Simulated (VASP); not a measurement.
# CdSiN2 (P-4m2) in VASP: further runs

Runs on CdSiN2. Level: PBE. Tasks: single point.

Program: VASP 6.6.1. These are calculated values, not measurements. Logs are shortened: lines on timing, memory, paths and dates and some standing lists are left out, and cuts for length are marked.

## Step 1: The cell of the first run

The structure is tetragonal, space group P-4m2 (No. 115). The conventional cell has a = 3.082 Å, b = 3.082 Å, c = 10.310 Å, α = 90.00°, β = 90.00°, γ = 90.00°. Within 2.8 Å of Cd (site symmetry 2mm) lie 4 N at 2.10 to 2.46 Å. Within 2.8 Å of N (site symmetry -4m2) lie 4 Cd at 2.10 Å. N (site symmetry 2mm) has 2 Si at 1.71 Å within 2.3 Å. Within 2.5 Å of N (site symmetry -4m2) lie 4 Si at 1.88 Å. Within 2.3 Å of Si (site symmetry 2mm) lie 4 N at 1.71 to 1.88 Å.

## Step 2: Single point, PBE (12.24 Å³/atom)

Contents of INCAR:

```
SYSTEM = CdSiN2
PREC = Accurate
ENCUT = 700
EDIFF = 1E-6
ISMEAR = -1
SIGMA = 0.02
LREAL = .FALSE.
LASPH = .TRUE.
NELM = 120
ALGO = Normal
ISIF = 2
LWAVE = .FALSE.
LCHARG = .FALSE.
GGA = PE
NBANDS = 44
GGA_COMPAT = .FALSE.
```

Contents of KPOINTS:

```
Automatic mesh
0
G
  6 6 2
  0 0 0
```

Contents of POSCAR:

```
CdSiN2
1.0
    3.0819926966      0.0000000000      0.0000000000
    0.0000000000      3.0819926966      0.0000000000
    0.0000000000      0.0000000000     10.3103366374
Cd N Si
2 4 2
Direct
    0.5000000000      0.0000000000      0.8612896092
    0.0000000000      0.5000000000      0.1387103908
    0.5000000000      0.5000000000      0.0000000000
    0.0000000000      0.0000000000      0.3241738653
    0.5000000000      0.5000000000      0.5000000000
    0.0000000000      0.0000000000      0.6758261347
    0.5000000000      0.0000000000      0.3956506726
    0.0000000000      0.5000000000      0.6043493274
```

Potentials or basis: VASP PAW PBE potentials, release 64 (Cd_sv_GW, N, Si).

Command:

```bash
$ cat potpaw_PBE.64/Cd_sv_GW/POTCAR potpaw_PBE.64/N/POTCAR potpaw_PBE.64/Si/POTCAR > POTCAR
$ mpirun -np 1 vasp_std > vasp.out
```

OUTCAR:

```text
SYSTEM = CdSiN2
   PREC = Accurate
   ENCUT = 700
   EDIFF = 1E-6
   ISMEAR = -1
   LREAL = .FALSE.
   LASPH = .TRUE.
   NELM = 120
   ISIF = 2
   GGA = PE

 ion  position               nearest neighbor table
   1  0.500  0.000  0.861-   3 2.10   3 2.10
   2  0.000  0.500  0.139-   3 2.10   3 2.10
   3  0.500  0.500  0.000-   1 2.10   2 2.10   1 2.10   2 2.10
   4  0.000  0.000  0.324-   7 1.71   7 1.71
   5  0.500  0.500  0.500-   7 1.88   8 1.88   7 1.88   8 1.88
   6  0.000  0.000  0.676-   8 1.71   8 1.71
   7  0.500  0.000  0.396-   4 1.71   4 1.71   5 1.88   5 1.88   8 3.06   8 3.06   8 3.06   8 3.06

   8  0.000  0.500  0.604-   6 1.71   6 1.71   5 1.88   5 1.88   7 3.06   7 3.06   7 3.06   7 3.06

  LATTYP: Found a simple tetragonal cell.
 ALAT       =     3.0819926966
 C/A-ratio  =     3.3453475243

  Lattice vectors:

 A1 = (   3.0819926966,   0.0000000000,   0.0000000000)
 A2 = (   0.0000000000,   3.0819926966,   0.0000000000)
 A3 = (   0.0000000000,   0.0000000000,  10.3103366374)

Analysis of symmetry for initial positions (statically):
=====================================================================
 Subroutine PRICEL returns:
 Original cell was already a primitive cell.

 Routine SETGRP: Setting up the symmetry group for a
 simple tetragonal supercell.

 Subroutine GETGRP returns: Found  8 space group operations
 (whereof  8 operations were pure point group operations)
 out of a pool of 16 trial point group operations.

The static configuration has the point symmetry D_2d.

Analysis of symmetry for dynamics (positions and initial velocities):
=====================================================================
 Subroutine PRICEL returns:
 Original cell was already a primitive cell.

 Routine SETGRP: Setting up the symmetry group for a
 simple tetragonal supercell.

 Subroutine GETGRP returns: Found  8 space group operations
 (whereof  8 operations were pure point group operations)
 out of a pool of 16 trial point group operations.

The dynamic configuration has the point symmetry D_2d.

 Subroutine INISYM returns: Found  8 space group operations
 (whereof  8 operations are pure point group operations),
 and found     1 'primitive' translations

----------------------------------------------------------------------------------------

                                     Primitive cell

  volume of cell :      97.9346

  direct lattice vectors                    reciprocal lattice vectors
     3.081992697  0.000000000  0.000000000     0.324465402  0.000000000  0.000000000
     0.000000000  3.081992697  0.000000000     0.000000000  0.324465402  0.000000000
     0.000000000  0.000000000 10.310336637     0.000000000  0.000000000  0.096990044

  length of vectors
     3.081992697  3.081992697 10.310336637     0.324465402  0.324465402  0.096990044

  position of ions in fractional coordinates (direct lattice)
     0.500000000  0.000000000  0.861289609
     0.000000000  0.500000000  0.138710391
     0.500000000  0.500000000  0.000000000
     0.000000000  0.000000000  0.324173865
     0.500000000  0.500000000  0.500000000
     0.000000000  0.000000000  0.675826135
     0.500000000  0.000000000  0.395650673
     0.000000000  0.500000000  0.604349327

  ion indices of the primitive-cell ions
   primitive index   ion index
                 1           1
                 2           2
                 3           3
                 4           4
                 5           5
                 6           6
                 7           7
                 8           8

----------------------------------------------------------------------------------------

 KPOINTS: Automatic mesh

Automatic generation of k-mesh.
 Grid dimensions read from file:
 generate k-points for:    6    6    2

 Generating k-lattice:

  Cartesian coordinates                     Fractional coordinates (reciprocal lattice)
     0.054077567  0.000000000  0.000000000     0.166666667  0.000000000  0.000000000
     0.000000000  0.054077567  0.000000000     0.000000000  0.166666667  0.000000000
     0.000000000  0.000000000  0.048495022     0.000000000  0.000000000  0.500000000

  Length of vectors
     0.054077567  0.054077567  0.048495022

  Shift w.r.t. Gamma in fractional coordinates (k-lattice)
     0.000000000  0.000000000  0.000000000

 Subroutine IBZKPT returns following result:
 ===========================================

 Found     20 irreducible k-points:

 Following reciprocal coordinates:
            Coordinates               Weight
  0.000000  0.000000  0.000000      1.000000
  0.166667  0.000000  0.000000      4.000000
  0.333333  0.000000  0.000000      4.000000
  0.500000  0.000000  0.000000      2.000000
  0.166667  0.166667  0.000000      4.000000
  0.333333  0.166667  0.000000      8.000000
[... 12 lines left out ...]
  0.500000  0.333333  0.500000      4.000000
  0.500000  0.500000  0.500000      1.000000
   k-points           NKPTS =     20   k-points in BZ     NKDIM =     20   number of bands    NBANDS=     44
   number of dos      NEDOS =    301   number of ions     NIONS =      8
   total plane-waves  NPLWV =  70560
   dimension x,y,z NGX =    28 NGY =   28 NGZ =   90
   dimension x,y,z NGXF=    56 NGYF=   56 NGZF=  180
   ions per type =               2   4   2
   NGX,Y,Z   is equivalent  to a cutoff of  15.10, 15.10, 14.51 a.u.
   NGXF,Y,Z  is equivalent  to a cutoff of  30.21, 30.21, 29.02 a.u.
 SYSTEM =  CdSiN2
   PREC   = accura    normal or accurate (medium, high low for compatibility)
   ISTART =      0    job   : 0-new  1-cont  2-samecut
   ICHARG =      2    charge: 1-file 2-atom 10-const
   ISPIN  =      1    spin polarized calculation?
   LNONCOLLINEAR =      F non collinear calculations
   LSORBIT =      F    spin-orbit coupling
   LASPH  =      T    aspherical Exc in radial PAW
   ENCUT  =  700.0 eV  51.45 Ry    7.17 a.u.   6.65  6.65 22.24*2*pi/ulx,y,z
   NELM   =    120;   NELMIN=  2; NELMDL= -5     # of ELM steps
   EDIFF  = 0.1E-05   stopping-criterion for ELM
   LREAL  =      F    real-space projection
   EDIFFG = 0.1E-04   stopping-criterion for IOM
   NSW    =      0    number of steps for IOM
   IBRION =     -1    ionic relax: 0-MD 1-quasi-New 2-CG
   NFREE  =      0    steps in history (QN), initial steepest desc. (CG)
   ISIF   =      2    stress and relaxation
   ISYM   =      2    0-nonsym 1-usesym 2-fastsym
   POTIM  = 0.5000    time-step for ionic-motion
   TEBEG  =    0.0;   TEEND  =   0.0 temperature during run
   PSTRESS=    0.0 pullay stress
   NELECT =      68.0000    total number of electrons
   NUPDOWN=      -1.0000    fix difference up-down
   EMIN   =  10.00;   EMAX   =-10.00  energy-range for DOS
   EFERMI =   0.00;   METHOD = LEGACY
   ISMEAR =    -1;   SIGMA  =   0.02  broadening in eV -4-tet -1-fermi 0-gaus
   EFERMI_NEDOS =   21; number of points for ismear=-14 and -15
   IALGO  =     38    algorithm
   IMIX   =      4    mixing-type and parameters
     AMIX     =   0.40;   BMIX     =  1.00
     AMIX_MAG =   1.60;   BMIX_MAG =  1.00
  volume/ion in A,a.u.               =      12.24        82.61
  Fermi-wavevector in a.u.,A,eV,Ry     =   1.449659  2.739458 28.592786  2.101511
  Thomas-Fermi vector in A             =   2.567360
   LORBIT       =      0    0 simple, 1 ext, 2 COOP (PROOUT), +10 PAW based schemes
   GGA     = PE    functional components
   LHFCALC =     F    Hartree Fock is set to
   AEXX    =    0.0000 exact exchange contribution
   IVDW    =     0    specifies the selected vdW correction
   LEPSILON=     F    determine dielectric tensor
   LRPA    =     F    only Hartree local field effects (RPA)
 non-spin polarized calculation
  energy-cutoff  :      700.00
  volume of cell :       97.93
 maximum number of plane-waves:      4148
 NGX is ok and might be reduce to    28

 number of electron      68.0000010 magnetization

 Free energy of the ion-electron system (eV)
  ---------------------------------------------------
  ext. energy  EPLUGINS =         0.00000000
  ---------------------------------------------------
  free energy    TOTEN  =       -46.63516834 eV

  energy without entropy =      -46.63003633  energy(sigma->0) =      -46.63260233

 E-fermi :   8.4444     XC(G=0): -11.3513

 val. band max:        8.4406902092   @ k =   0.1667   0.0000   0.0000
 cond. band min:       8.5279473717   @ k =   0.5000   0.0000   0.0000
 fundamental gap:      0.0872571626
 Fermi energy:         8.4443858036

 k-point     1 :       0.0000    0.0000    0.0000
  band No.  band energies     occupation
      1     -94.4008      2.00000
      2     -94.4006      2.00000
      3     -55.5237      2.00000
      4     -55.5237      2.00000
      5     -55.4575      2.00000
      6     -55.4575      2.00000
[... 36 lines left out ...]
     43      15.7652      0.00000
     44      16.1133      0.00000

 k-point     2 :       0.1667    0.0000    0.0000
  band No.  band energies     occupation
      1     -94.4005      2.00000
      2     -94.4004      2.00000
      3     -55.5295      2.00000
      4     -55.5233      2.00000
      5     -55.4637      2.00000
      6     -55.4571      2.00000
[... 36 lines left out ...]
     43      15.4007      0.00000
     44      15.5550      0.00000

 k-point     3 :       0.3333    0.0000    0.0000
  band No.  band energies     occupation
      1     -94.3999      2.00000
      2     -94.3998      2.00000
      3     -55.5411      2.00000
      4     -55.5224      2.00000
      5     -55.4761      2.00000
      6     -55.4563      2.00000
[... 788 lines left out ...]
     43      14.4675      0.00000
     44      14.4824      0.00000

 k-point    20 :       0.5000    0.5000    0.5000
  band No.  band energies     occupation
      1     -94.3983      2.00000
      2     -94.3983      2.00000
      3     -55.5455      2.00000
      4     -55.5446      2.00000
      5     -55.4813      2.00000
      6     -55.4797      2.00000
[... 36 lines left out ...]
     43      14.1093      0.00000
     44      15.4173      0.00000

------------------------ aborting loop because EDIFF is reached ----------------------------------------

  FORCE on cell =-STRESS in cart. coord.  units (eV):
  Direction    XX          YY          ZZ          XY          YZ          ZX
  --------------------------------------------------------------------------------------
  -------------------------------------------------------------------------------------
  Total        3.0874253      3.0874253      2.9625655      0.0000000      0.0000000      0.0000000
  in kB       50.5092575     50.5092575     48.4665928      0.0000000      0.0000000      0.0000000
  external PRESSURE =      49.8283693 kB  Pullay stress =       0.0000000 kB

 VOLUME and BASIS-vectors are now :
 -----------------------------------------------------------------------------
  energy-cutoff  :      700.00
  volume of cell :       97.93
      direct lattice vectors                 reciprocal lattice vectors
     3.081992697  0.000000000  0.000000000     0.324465402  0.000000000  0.000000000
     0.000000000  3.081992697  0.000000000     0.000000000  0.324465402  0.000000000
     0.000000000  0.000000000 10.310336637     0.000000000  0.000000000  0.096990044

 POSITION                                       TOTAL-FORCE (eV/Angst)
 -----------------------------------------------------------------------------------
      1.54100      0.00000      8.88019        -0.000000      0.000000     -0.264638
      0.00000      1.54100      1.43015        -0.000000      0.000000      0.264638
      1.54100      1.54100      0.00000        -0.000000     -0.000000      0.000000
      0.00000      0.00000      3.34234        -0.000000      0.000000     -0.246203
      1.54100      1.54100      5.15517        -0.000000     -0.000000      0.000000
      0.00000      0.00000      6.96799        -0.000000      0.000000      0.246203
      1.54100      0.00000      4.07929        -0.000000      0.000000     -0.006025
      0.00000      1.54100      6.23105         0.000000      0.000000      0.006025
 -----------------------------------------------------------------------------------
    total drift:                                0.000000      0.000000      0.000000

  FREE ENERGIE OF THE ION-ELECTRON SYSTEM (eV)
  ---------------------------------------------------
  free  energy   TOTEN  =       -46.6351683404 eV

  energy  without entropy=      -46.6300363275  energy(sigma->0) =      -46.63260233
```

Wall time 4.3 min (1 thread of AMD EPYC 7R13 (Zen 3), shared host); peak memory 0.29 GiB.

Results:

```
Free energy            : -46.6352 eV
Pressure               : 5.0 GPa
Largest force          : 0.265 eV/Å
Band gap on the k mesh : zero (bands 34 and 35 overlap by 0.40 eV)
```

Forces in eV/Å, atoms in the order of the input:
```
Cd   0.000  0.000 -0.265
Cd   0.000  0.000  0.265
N    0.000  0.000  0.000
N    0.000  0.000 -0.246
N    0.000  0.000  0.000
N    0.000  0.000  0.246
Si   0.000  0.000 -0.006
Si   0.000  0.000  0.006
```

Levels at points of the mesh, in eV from the Fermi level:
```csv
k point,band 32,band 33,band 34,band 35,band 36,band 37
"(0.00, 0.00, 0.00)",-3.22,-1.22,-0.31,-0.31,0.00,1.17
"(0.50, 0.00, 0.00)",-3.12,-2.96,0.08,0.77,1.37,2.49
"(0.50, 0.50, 0.00)",-3.05,-3.05,-2.82,-0.04,1.19,2.71
"(0.00, 0.00, 0.50)",-3.21,-0.32,-0.32,-0.19,-0.15,0.62
"(0.50, 0.00, 0.50)",-3.30,-2.96,0.08,1.29,1.67,1.70
"(0.50, 0.50, 0.50)",-3.05,-3.05,-2.96,0.44,1.82,2.02
```

Caveat: the cell stands under pressure; semilocal functionals underestimate gaps, and a narrow one can read as zero.

[end of part 1 of 2]

The gap in the log of VASP goes by the Fermi energy; the results here count the filled bands.